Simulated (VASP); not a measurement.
# Bi (P6/mmm) in VASP: a series of runs

Runs on Bi. Level: PBE. Tasks: single point, relaxation of cell and atoms.

Everything below comes from runs of VASP 6.6.1. Logs are shortened: lines on timing, memory, paths and dates and some standing lists are left out, and cuts for length are marked.

### 1 The cell of the first run

It takes space group P6/mmm (No. 191, hexagonal). The conventional cell has a = 5.468 Å, b = 5.468 Å, c = 3.366 Å, α = 90.00°, β = 90.00°, γ = 120.00°. Bi (site symmetry -6m2) has 5 Bi at 3.16 to 3.37 Å within 4.2 Å.

This isn't the form of Bi at room conditions, which is rhombohedral.

### 2 Single point, PBE

INCAR

```
SYSTEM = Bi
  ALGO = Normal
  EDIFF = 1E-6
  ENCUT = 500
  GGA = PE
  GGA_COMPAT = .FALSE.
  ISIF = 2
  ISMEAR = 0
  LASPH = .TRUE.
  LCHARG = .FALSE.
  LREAL = .FALSE.
  LWAVE = .FALSE.
  NBANDS = 70
  NELM = 120
  PREC = Accurate
  SIGMA = 0.2
```

KPOINTS

```
k-points
0
G
  6 3 3
  0 0 0
```

POSCAR

```
Bi
1.0
    0.0000000000      0.0000000000      3.3662960728
   10.9356682268      0.0000000000      0.0000000000
   -5.4678341134      9.4705664918      0.0000000000
Bi
8
Direct
    0.5000000000      0.1666666667      0.3333333333
    0.5000000000      0.1666666667      0.8333333333
    0.5000000000      0.6666666667      0.3333333333
    0.5000000000      0.6666666667      0.8333333333
    0.5000000000      0.3333333333      0.1666666667
    0.5000000000      0.3333333333      0.6666666667
    0.5000000000      0.8333333333      0.1666666667
    0.5000000000      0.8333333333      0.6666666667
```

Potentials or basis: VASP PAW PBE potentials, release 64 (Bi_d).

Run with:

```console
cat potpaw_PBE.64/Bi_d/POTCAR > POTCAR
mpirun -np 1 vasp_std > vasp.out
```

OUTCAR:

```text
SYSTEM = Bi
   EDIFF = 1E-6
   ENCUT = 500
   GGA = PE
   ISIF = 2
   ISMEAR = 0
   LASPH = .TRUE.
   LREAL = .FALSE.
   NELM = 120
   PREC = Accurate

 ion  position               nearest neighbor table
   1  0.500  0.167  0.333-   5 3.16   7 3.16   6 3.16
   2  0.500  0.167  0.833-   6 3.16   8 3.16   5 3.16
   3  0.500  0.667  0.333-   7 3.16   5 3.16   8 3.16
   4  0.500  0.667  0.833-   8 3.16   6 3.16   7 3.16
   5  0.500  0.333  0.167-   1 3.16   3 3.16   2 3.16
   6  0.500  0.333  0.667-   2 3.16   4 3.16   1 3.16
   7  0.500  0.833  0.167-   3 3.16   1 3.16   4 3.16
   8  0.500  0.833  0.667-   4 3.16   2 3.16   3 3.16

  LATTYP: Found a hexagonal cell.
 ALAT       =    10.9356682268
 C/A-ratio  =     0.3078271947

  Lattice vectors:

 A1 = (  10.9356682268,   0.0000000000,   0.0000000000)
 A2 = (  -5.4678341134,   9.4705664918,   0.0000000000)
 A3 = (   0.0000000000,   0.0000000000,   3.3662960728)

Analysis of symmetry for initial positions (statically):
=====================================================================
 Subroutine PRICEL returns following result:

  LATTYP: Found a hexagonal cell.
 ALAT       =     5.4678341134
 C/A-ratio  =     0.6156543895

  Lattice vectors:

 A1 = (   5.4678341134,   0.0000000000,   0.0000000000)
 A2 = (  -2.7339170567,   4.7352832459,   0.0000000000)
 A3 = (   0.0000000000,   0.0000000000,   3.3662960728)

   4 primitive cells build up your supercell.

 Routine SETGRP: Setting up the symmetry group for a
 hexagonal supercell.

 Subroutine GETGRP returns: Found 24 space group operations
 (whereof 24 operations were pure point group operations)
 out of a pool of 24 trial point group operations.

The static configuration has the point symmetry D_6h.

Analysis of symmetry for dynamics (positions and initial velocities):
=====================================================================
 Subroutine PRICEL returns following result:

  LATTYP: Found a hexagonal cell.
 ALAT       =     5.4678341134
 C/A-ratio  =     0.6156543895

  Lattice vectors:

 A1 = (   5.4678341134,   0.0000000000,   0.0000000000)
 A2 = (  -2.7339170567,   4.7352832459,   0.0000000000)
 A3 = (   0.0000000000,   0.0000000000,   3.3662960728)

   4 primitive cells build up your supercell.

 Routine SETGRP: Setting up the symmetry group for a
 hexagonal supercell.

 Subroutine GETGRP returns: Found 24 space group operations
 (whereof 24 operations were pure point group operations)
 out of a pool of 24 trial point group operations.

The dynamic configuration has the point symmetry D_6h.

 Subroutine INISYM returns: Found 24 space group operations
 (whereof 24 operations are pure point group operations),
 and found     4 'primitive' translations

----------------------------------------------------------------------------------------

                                     Primitive cell

  volume of cell :      87.1593

  direct lattice vectors                    reciprocal lattice vectors
     5.467834113  0.000000000  0.000000000     0.182887772  0.105590305  0.000000000
    -2.733917057  4.735283246  0.000000000     0.000000000  0.211180609  0.000000000
     0.000000000  0.000000000  3.366296073     0.000000000  0.000000000  0.297062403

  length of vectors
     5.467834113  5.467834113  3.366296073     0.211180609  0.211180609  0.297062403

  position of ions in fractional coordinates (direct lattice)
     0.333333333  0.666666667  0.500000000
     0.666666667  0.333333333  0.500000000

  ion indices of the primitive-cell ions
   primitive index   ion index
                 1           1
                 2           5

----------------------------------------------------------------------------------------

 KPOINTS: k-points

Automatic generation of k-mesh.
 Grid dimensions read from file:
 generate k-points for:    6    3    3

 Generating k-lattice:

  Cartesian coordinates                     Fractional coordinates (reciprocal lattice)
     0.000000000  0.000000000  0.049510400     0.166666667  0.000000000  0.000000000
     0.030481295  0.017598384  0.000000000     0.000000000  0.333333333 -0.000000000
     0.000000000  0.035196768  0.000000000     0.000000000  0.000000000  0.333333333

  Length of vectors
     0.049510400  0.035196768  0.035196768

  Shift w.r.t. Gamma in fractional coordinates (k-lattice)
     0.000000000  0.000000000  0.000000000

 Subroutine IBZKPT returns following result:
 ===========================================

 Found     12 irreducible k-points:

 Following reciprocal coordinates:
            Coordinates               Weight
  0.000000  0.000000  0.000000      1.000000
  0.166667  0.000000  0.000000      2.000000
  0.333333  0.000000  0.000000      2.000000
  0.500000  0.000000  0.000000      1.000000
  0.000000  0.333333  0.000000      6.000000
  0.166667  0.333333  0.000000     12.000000
  0.333333  0.333333  0.000000     12.000000
  0.500000  0.333333  0.000000      6.000000
  0.000000  0.333333  0.333333      2.000000
  0.166667  0.333333  0.333333      4.000000
  0.333333  0.333333  0.333333      4.000000
  0.500000  0.333333  0.333333      2.000000
   k-points           NKPTS =     12   k-points in BZ     NKDIM =     12   number of bands    NBANDS=     70
   number of dos      NEDOS =    301   number of ions     NIONS =      8
   total plane-waves  NPLWV = 179200
   dimension x,y,z NGX =    28 NGY =   80 NGZ =   80
   dimension x,y,z NGXF=    56 NGYF=  160 NGZF=  160
   ions per type =               8
   NGX,Y,Z   is equivalent  to a cutoff of  13.83, 12.16, 12.16 a.u.
   NGXF,Y,Z  is equivalent  to a cutoff of  27.66, 24.32, 24.32 a.u.
 SYSTEM =  Bi
   PREC   = accura    normal or accurate (medium, high low for compatibility)
   ISTART =      0    job   : 0-new  1-cont  2-samecut
   ICHARG =      2    charge: 1-file 2-atom 10-const
   ISPIN  =      1    spin polarized calculation?
   LNONCOLLINEAR =      F non collinear calculations
   LSORBIT =      F    spin-orbit coupling
   LASPH  =      T    aspherical Exc in radial PAW
   ENCUT  =  500.0 eV  36.75 Ry    6.06 a.u.   6.14 19.94 19.94*2*pi/ulx,y,z
   NELM   =    120;   NELMIN=  2; NELMDL= -5     # of ELM steps
   EDIFF  = 0.1E-05   stopping-criterion for ELM
   LREAL  =      F    real-space projection
   EDIFFG = 0.1E-04   stopping-criterion for IOM
   NSW    =      0    number of steps for IOM
   IBRION =     -1    ionic relax: 0-MD 1-quasi-New 2-CG
   NFREE  =      0    steps in history (QN), initial steepest desc. (CG)
   ISIF   =      2    stress and relaxation
   ISYM   =      2    0-nonsym 1-usesym 2-fastsym
   POTIM  = 0.5000    time-step for ionic-motion
   TEBEG  =    0.0;   TEEND  =   0.0 temperature during run
   PSTRESS=    0.0 pullay stress
   NELECT =     120.0000    total number of electrons
   NUPDOWN=      -1.0000    fix difference up-down
   EMIN   =  10.00;   EMAX   =-10.00  energy-range for DOS
   EFERMI =   0.00;   METHOD = LEGACY
   ISMEAR =     0;   SIGMA  =   0.20  broadening in eV -4-tet -1-fermi 0-gaus
   EFERMI_NEDOS =   21; number of points for ismear=-14 and -15
   IALGO  =     38    algorithm
   IMIX   =      4    mixing-type and parameters
     AMIX     =   0.40;   BMIX     =  1.00
     AMIX_MAG =   1.60;   BMIX_MAG =  1.00
  volume/ion in A,a.u.               =      43.58       294.09
  Fermi-wavevector in a.u.,A,eV,Ry     =   1.147301  2.168085 17.909344  1.316300
  Thomas-Fermi vector in A             =   2.283982
   LORBIT       =      0    0 simple, 1 ext, 2 COOP (PROOUT), +10 PAW based schemes
   GGA     = PE    functional components
   LHFCALC =     F    Hartree Fock is set to
   AEXX    =    0.0000 exact exchange contribution
   IVDW    =     0    specifies the selected vdW correction
   LEPSILON=     F    determine dielectric tensor
   LRPA    =     F    only Hartree local field effects (RPA)
 non-spin polarized calculation
 Gauss-broadening in eV      SIGMA  =   0.20
  energy-cutoff  :      500.00
  volume of cell :      348.64
 maximum number of plane-waves:      8928
 NGX is ok and might be reduce to    28

 number of electron     119.9999996 magnetization

 Free energy of the ion-electron system (eV)
  ---------------------------------------------------
  ext. energy  EPLUGINS =         0.00000000
  ---------------------------------------------------
  free energy    TOTEN  =       -30.16181045 eV

  energy without entropy =      -30.08290565  energy(sigma->0) =      -30.12235805

 E-fermi :   4.5480     XC(G=0):  -8.3113

 val. band max:        4.4524797465   @ k =   0.5000   0.3333   0.0000
 cond. band min:       4.5806417052   @ k =   0.1667   0.3333   0.0000
 fundamental gap:      0.1281619587
 Fermi energy:         4.5480005002

 k-point     1 :       0.0000    0.0000    0.0000
  band No.  band energies     occupation
      1     -18.4782      2.00000
      2     -18.4654      2.00000
      3     -18.4654      2.00000
      4     -18.4654      2.00000
      5     -18.4545      2.00000
      6     -18.4545      2.00000
[... 62 lines left out ...]
     69       8.0535      0.00000
     70       9.0755      0.00000

 k-point     2 :       0.1667    0.0000    0.0000
  band No.  band energies     occupation
      1     -18.4480      2.00000
      2     -18.4480      2.00000
      3     -18.4480      2.00000
      4     -18.4387      2.00000
      5     -18.4387      2.00000
      6     -18.4387      2.00000
[... 62 lines left out ...]
     69       7.7119      0.00000
     70       7.7120      0.00000

 k-point     3 :       0.3333    0.0000    0.0000
  band No.  band energies     occupation
      1     -18.4346      2.00000
      2     -18.4346      2.00000
      3     -18.4346      2.00000
      4     -18.4277      2.00000
      5     -18.4277      2.00000
      6     -18.4277      2.00000
[... 646 lines left out ...]
     69       7.6797      0.00000
     70       7.6797      0.00000

 k-point    12 :       0.5000    0.3333    0.3333
  band No.  band energies     occupation
      1     -18.4625      2.00000
      2     -18.4245      2.00000
      3     -18.4245      2.00000
      4     -18.4245      2.00000
      5     -18.3902      2.00000
      6     -18.3902      2.00000
[... 62 lines left out ...]
     69       7.5491      0.00000
     70       8.2817      0.00000

------------------------ aborting loop because EDIFF is reached ----------------------------------------

  FORCE on cell =-STRESS in cart. coord.  units (eV):
  Direction    XX          YY          ZZ          XY          YZ          ZX
  --------------------------------------------------------------------------------------
  -------------------------------------------------------------------------------------
  Total        2.7551443      2.7551443     -4.9006405      0.0000000     -0.0000000      0.0000000
  in kB       12.6613887     12.6613887    -22.5211122      0.0000000     -0.0000000      0.0000000
  external PRESSURE =       0.9338884 kB  Pullay stress =       0.0000000 kB

 VOLUME and BASIS-vectors are now :
 -----------------------------------------------------------------------------
  energy-cutoff  :      500.00
  volume of cell :      348.64
      direct lattice vectors                 reciprocal lattice vectors
     0.000000000  0.000000000  3.366296073     0.000000000  0.000000000  0.297062403
    10.935668227  0.000000000  0.000000000     0.091443886  0.052795152  0.000000000
    -5.467834113  9.470566492  0.000000000     0.000000000  0.105590305  0.000000000

 POSITION                                       TOTAL-FORCE (eV/Angst)
 -----------------------------------------------------------------------------------
      0.00000      3.15686      1.68315         0.000000      0.000000      0.000000
     -2.73392      7.89214      1.68315        -0.000000      0.000000     -0.000000
      5.46783      3.15686      1.68315         0.000000      0.000000      0.000000
      2.73392      7.89214      1.68315         0.000000      0.000000     -0.000000
      2.73392      1.57843      1.68315         0.000000     -0.000000     -0.000000
     -0.00000      6.31371      1.68315        -0.000000     -0.000000     -0.000000
      8.20175      1.57843      1.68315        -0.000000     -0.000000     -0.000000
      5.46783      6.31371      1.68315        -0.000000     -0.000000     -0.000000
 -----------------------------------------------------------------------------------
    total drift:                               -0.000000      0.000000      0.000000

  FREE ENERGIE OF THE ION-ELECTRON SYSTEM (eV)
  ---------------------------------------------------
  free  energy   TOTEN  =       -30.1618104508 eV

  energy  without entropy=      -30.0829056491  energy(sigma->0) =      -30.12235805
```

Wall time 6.4 min (1 thread of Oxide Virtual Turin-like, shared host); peak memory 0.48 GiB.

Results:

| Quantity | Value |
| --- | --- |
| Free energy | -30.1618 eV |
| Pressure | 0.1 GPa |
| Band gap on the k mesh | zero (bands 60 and 61 overlap by 2.85 eV) |

Caveat: spin-orbit coupling is left out, which moves the levels of the heavy elements.

### 3 Relaxation of cell and atoms, PBE

INCAR

```
SYSTEM = Bi
ALGO = Normal
EDIFF = 1E-7
EDIFFG = -0.01
ENCUT = 500
GGA = PE
GGA_COMPAT = .FALSE.
IBRION = 2
ISIF = 3
ISMEAR = 0
LASPH = .TRUE.
LCHARG = .FALSE.
LREAL = .FALSE.
LWAVE = .FALSE.
NELM = 120
NELMIN = 4
NSW = 100
PREC = Accurate
SIGMA = 0.1
```

KPOINTS

```
k-points
0
G
  12 12 16
  0 0 0
```

POSCAR

```
Bi
1.0
    5.4628588670      0.0000000000      0.0000000000
   -2.7314294335      4.7309745561      0.0000000000
    0.0000000000      0.0000000000      3.3692548082
Bi
2
Direct
    0.3333333333      0.6666666667      0.5000000000
    0.6666666667      0.3333333333      0.5000000000
```

Potentials or basis: VASP PAW PBE potentials, release 64 (Bi_d).

Run with:

```console
cat potpaw_PBE.64/Bi_d/POTCAR > POTCAR
mpirun -np 1 vasp_std > vasp.out
```

Wall time 5.8 min (1 thread of Oxide Virtual Turin-like, shared host); peak memory 0.32 GiB.

The run converged. Its results:

```yaml
Free_energy: -7.5480 eV
Relaxed_volume: 43.50 Å³/atom
Relaxed_cell: a = 5.465 Å, b = 5.465 Å, c = 3.364 Å, α = 90.00°, β = 90.00°, γ = 120.00°
Space_group_after_relaxing_to_0.1_Å: P6/mmm (No. 191)
Energy_gained_by_relaxing: 0.0 meV/atom
Ionic_steps: 2
Pressure_after_relaxing: 0.0 GPa
Band_gap_on_the_k_mesh: zero (bands 15 and 16 overlap by 3.00 eV)
```

Final structure:
```yaml
crystal:
  lattice:
    - [5.46479, 0.00000, 0.00000]
    - [-2.73239, 4.73264, 0.00000]
    - [0.00000, 0.00000, 3.36390]
  atoms:
    - { symbol: Bi, position: [0.33333, 0.66667, 0.50000] }
    - { symbol: Bi, position: [0.66667, 0.33333, 0.50000] }
```

Levels at points of the mesh, in eV from the Fermi level:
| k point | band 11 | band 12 | band 13 | band 14 | band 15 | band 16 | band 17 | band 18 | band 19 |
| --- | --- | --- | --- | --- | --- | --- | --- | --- | --- |
| (0.00, 0.00, 0.00) | -12.78 | -9.42 | -3.02 | -3.02 | 0.43 | 0.43 | 2.68 | 3.36 | 6.01 |
| (0.50, 0.00, 0.00) | -11.94 | -10.93 | -3.71 | -2.47 | 1.57 | 2.87 | 3.55 | 4.57 | 4.75 |
| (0.00, 0.00, 0.50) | -11.25 | -7.88 | -4.51 | -1.51 | -1.51 | -1.26 | 2.27 | 2.27 | 4.99 |
| (0.50, 0.00, 0.50) | -10.41 | -9.41 | -3.65 | -2.69 | -2.17 | -0.71 | 3.25 | 4.05 | 4.19 |

Caveat: spin-orbit coupling is left out, which moves the levels of the heavy elements.

The gap in the log of VASP goes by the Fermi energy; the results here count the filled bands.